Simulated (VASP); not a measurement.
A run of VASP 6.6.1 is set up as follows.

File POSCAR:

```
InP
1.0
    2.9122460000     -2.9122460000      0.0000000000
    0.0000000000      0.0000000000      5.8244920000
   -2.9604930000     -2.9604930000      0.0000000000
In P
2 2
Direct
    0.0000000000      0.0014870000      0.0000000000
    0.5000000000      0.5014870000      0.5000000000
    0.0000000000      0.2485130000      0.5000000000
    0.5000000000      0.7485130000      0.0000000000
```

The input INCAR.step1:

```
SYSTEM = InP
PREC = Accurate
ENCUT = 440
ISMEAR = -1
SIGMA = 0.05
LREAL = .FALSE.
LASPH = .TRUE.
NELM = 120
NBANDS = 26
GGA = PE
ALGO = Normal
EDIFF = 1E-5
LWAVE = .TRUE.
LCHARG = .FALSE.
GGA_COMPAT = .FALSE.
```

Contents of INCAR.step2:

```
SYSTEM = InP
PREC = Accurate
ENCUT = 440
EDIFF = 1E-6
ISMEAR = -1
SIGMA = 0.05
LREAL = .FALSE.
LASPH = .TRUE.
NELM = 120
ALGO = Normal
ISIF = 2
LWAVE = .FALSE.
LCHARG = .TRUE.
METAGGA = R2SCAN
LMIXTAU = .TRUE.
LELF = .TRUE.
LVHAR = .TRUE.
NBANDS = 26
ISTART = 1
GGA_COMPAT = .FALSE.
```

KPOINTS

```
Automatic mesh
0
G
  4 3 4
  0 0 0
```

Potentials or basis: VASP PAW PBE potentials, release 64 (In_d, P).

Launch:

```sh
$ cat potpaw_PBE.64/In_d/POTCAR potpaw_PBE.64/P/POTCAR > POTCAR
$ cp INCAR.step1 INCAR
$ mpirun -np 1 vasp_std > vasp.out
$ cp INCAR.step2 INCAR
$ mpirun -np 1 vasp_std > vasp.out
```

Q: Estimate the pressure.

A: 1.8 GPa.

Q: Predict the band gap on the k mesh.

A: 1.13 eV.

Stress tensor (GPa, compression positive):
```
 1.85 -0.77  0.00
-0.77  1.85  0.00
 0.00  0.00  1.70
```

Caveat: the PAW data sets were made with another functional, which shifts forces and pressure a little; spin-orbit coupling is left out, which moves the levels of the heavy elements.

Cost: the r2SCAN single point behind this (4 atoms in its input) took 2.4 min of wall time on one MPI rank of Intel Xeon 8481C. The host was shared, so the time is rough.
